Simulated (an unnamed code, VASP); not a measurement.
# One calculation of Bi, two programs

The input INCAR:

```
ALGO = Normal ; EDIFF = 1E-6
EDIFFG = -0.01 ; ENCUT = 600
GGA = PS ; IBRION = 2
ISIF = 3 ; ISMEAR = 0
LASPH = True ; LCHARG = False
LREAL = False ; LWAVE = False
NELM = 100 ; NSW = 80
PREC = Accurate ; SIGMA = 0.1
```

The input KPOINTS:

```
k-points
0
Gamma
  16 16 16
```

POSCAR

```
Bi
1.0
   -1.9644889799      1.9644889799      1.9644889799
    1.9644889799     -1.9644889799      1.9644889799
    1.9644889799      1.9644889799     -1.9644889799
Bi
1
Direct
    0.0000000000      0.0000000000      0.0000000000
```

Input for the unnamed code:

```yaml
crystal:
  lattice:
    - [-1.9644889799, 1.9644889799, 1.9644889799]
    - [1.9644889799, -1.9644889799, 1.9644889799]
    - [1.9644889799, 1.9644889799, -1.9644889799]
  atoms:
    - { symbol: Bi, position: [0.0, 0.0, 0.0] }
basis:
  ecutwfc: 420
kpoints:
  mp_grid: { grid: [16, 16, 16] }
hamiltonian:
  xc: pbesol
scf:
  occupations: { method: gaussian, width: 0.1 }
output:
  forces: true
  stress: true
  eigenvalues: true
relax:
  adjacent_minimum: "off"
  f_tol: 0.01
  max_steps: 60
  cell: { stress_tol: 0.1 }
```

Alike in both runs: task relaxation of cell and atoms; functional PBEsol; k mesh 16 × 16 × 16; occupations gaussian, width 0.1 eV; no spin polarisation.

|  | VASP | unnamed code |
| --- | --- | --- |
| version | VASP 6.6.1 | unnamed code |
| potentials or method | VASP PAW PBE potentials, release 64 (Bi_d) | scalar-relativistic, plane waves, PAW |
| plane-wave cutoff (eV) | 600 | 420 |
| valence electrons in the cell | 15 | 15 |

VASP gave:

| Property | Result |
| --- | --- |
| gap on the k mesh at the Fermi level, each at its own relaxed structure (eV) | none |
| relaxed volume (Å³/atom) | 29.95 |
| relaxed length of the cell vector where the two differ most in proportion (Å) | 3.388 |

Task: What did the unnamed code give for the same quantities?

Result: gap on the k mesh at the Fermi level, each at its own relaxed structure (eV): none; relaxed volume (Å³/atom): 29.95; relaxed length of the cell vector where the two differ most in proportion (Å): 3.389.

VASP's potentials were made for PBE, not for PBEsol. A gap of «none» marks a metal or a gap that the smearing closes.

Neither program's run includes spin-orbit coupling.

Time and hardware:

|  | unnamed code | VASP |
| --- | --- | --- |
| wall time | 21 s | not given |
| run on | 1 thread | 1 core |
| processor | not recorded | Intel Xeon 8259CL |
| launch command | `dft run input.yaml --threads 1 --pin off --max-ram 1331MiB --backend cpu --events-out ev --progress --plain --runs-dir out` | `mpirun -np 1 vasp_std > vasp.out` |

Each time is that of a single run on a shared host, so it is rough. The unnamed code's time covers its whole relaxation, of 4 steps. The unnamed code was a development build. These times show the scale of the cost.
